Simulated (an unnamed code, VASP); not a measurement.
## AlOs: VASP beside the unnamed code

File INCAR:

```
  ALGO = Normal
  EDIFF = 1E-7
  ENCUT = 520
  GGA = CA
  ISIF = 2
  ISMEAR = -1
  LASPH = T
  LCHARG = F
  LREAL = F
  LWAVE = F
  NBANDS = 12
  NELM = 60
  PREC = Accurate
  SIGMA = 0.05
```

The input KPOINTS:

```
k-points
0
Gamma
  10 10 10
```

Contents of POSCAR:

```
AlOs
1.0
    2.9979119800      0.0000000000      0.0000000000
    0.0000000000      2.9979119800      0.0000000000
    0.0000000000      0.0000000000      2.9979119800
Al Os
1 1
Direct
   -0.0450000000     -0.0450000000     -0.0450000000
    0.5450000000      0.5450000000      0.5450000000
```

Input for the unnamed code:

```yaml
crystal:
  lattice:
    - [2.99791198, 0.0, 0.0]
    - [0.0, 2.99791198, 0.0]
    - [0.0, 0.0, 2.99791198]
  atoms:
    - { symbol: Al, position: [-0.045, -0.045, -0.045] }
    - { symbol: Os, position: [0.545, 0.545, 0.545] }
kpoints:
  mp_grid: { grid: [10, 10, 10] }
scf:
  occupations: { method: fermi_dirac, width: 0.05 }
hamiltonian:
  xc: lda
  pseudopotentials: { kind: paw }
output:
  forces: true
  stress: true
  eigenvalues: true
  populations: true
```

Change from the starting cell: shortest bond scaled by 0.82, PAW files.

Alike in both runs: task single point; functional LDA; k mesh 10 × 10 × 10; occupations fermi-dirac, width 0.05 eV; no spin polarisation.

|  | VASP | unnamed code |
| --- | --- | --- |
| version | VASP 6.6.1 | unnamed code |
| potentials or method | VASP PAW LDA potentials, release 64 (Al, Os) | PAW with the unnamed code's default frozen-core files, scalar-relativistic |
| plane-wave cutoff (eV) | 520 | 420 |
| valence electrons in the cell | 11 | 19 |

The unnamed code gave:

```
pressure (GPa)                                                : 15.5
traceless stress, the component that is largest in VASP (GPa) : 16.97
rms of the force components (eV/Å)                            : 3.630
```

Task: What did VASP give for the same quantities?

Result: Pressure (GPa): 16.4; traceless stress, the component that is largest in VASP (GPa): 16.83; rms of the force components (eV/Å): 3.628.

LDA's correlation is that of Perdew and Zunger in VASP and of Perdew and Wang (1992) in the unnamed code. Atom by atom the forces differ by 0.002 eV/Å (rms over components). VASP's potentials hold 11 valence electrons a cell and the unnamed code's 19, so a difference there can come from the potentials and not from the codes.

Neither program's run includes spin-orbit coupling.

Time and hardware:

|  | VASP | unnamed code |
| --- | --- | --- |
| wall time | not given | 5.9 s |
| run on | 1 core | 1 thread |
| processor | Intel Xeon 6975P-C (Granite Rapids) | Arm Neoverse V1 |
| launch command | `mpirun -np 1 vasp_std > vasp.out` | `dft run input.yaml --threads 1 --pin off --max-ram 2048MiB --backend cpu --events-out ev --progress --plain --runs-dir out` |

Each run was timed once on a host shared with other jobs, which can slow it. A run may also have computed things that aren't shown. The unnamed code was a development build. These times show the scale of the cost.
